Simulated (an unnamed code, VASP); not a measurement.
**CaF2 in VASP and in the unnamed code**

```
Ca F
1.0
     0.00000    2.80895    2.80895
     2.80895    0.00000    2.80895
     2.80895    2.80895    0.00000
Ca F
1 2
Direct
  0.00000 0.00000 0.00000
  0.25000 0.25000 0.25000
  0.75000 0.75000 0.75000
```

Alike in both runs: task single point; functional PBE; k mesh 6 × 6 × 6; no spin polarisation.

```csv
,VASP,unnamed code
version,VASP 6.6.1,unnamed code
potentials or method,"VASP PAW PBE potentials, release 64 (Ca_sv, F)","plane waves, PAW"
plane-wave cutoff (eV),600,420
occupations,"gaussian, width 0.01 eV",fixed
valence electrons in the cell,24,24
```

|  | VASP | unnamed code | unnamed code less VASP |
| --- | --- | --- | --- |
| gap on the k mesh at the Fermi level (eV) | 6.80 | 6.81 | +0.017 |
| pressure (GPa) | -3.9 | -3.9 | -0.07 |

Time and hardware:

- unnamed code: 1 s of wall time on 2 threads of an Intel Xeon Platinum 8259CL (Skylake/Cascade Lake), started by `dft run input.yaml --threads 2 --pin off --max-ram 3686MiB --backend cpu --events-out ev --progress --plain --runs-dir out`.

Each run was timed once on a shared host, so it is rough. A time includes anything else that the run computed. The unnamed code was a development build. These times show the scale of the cost.
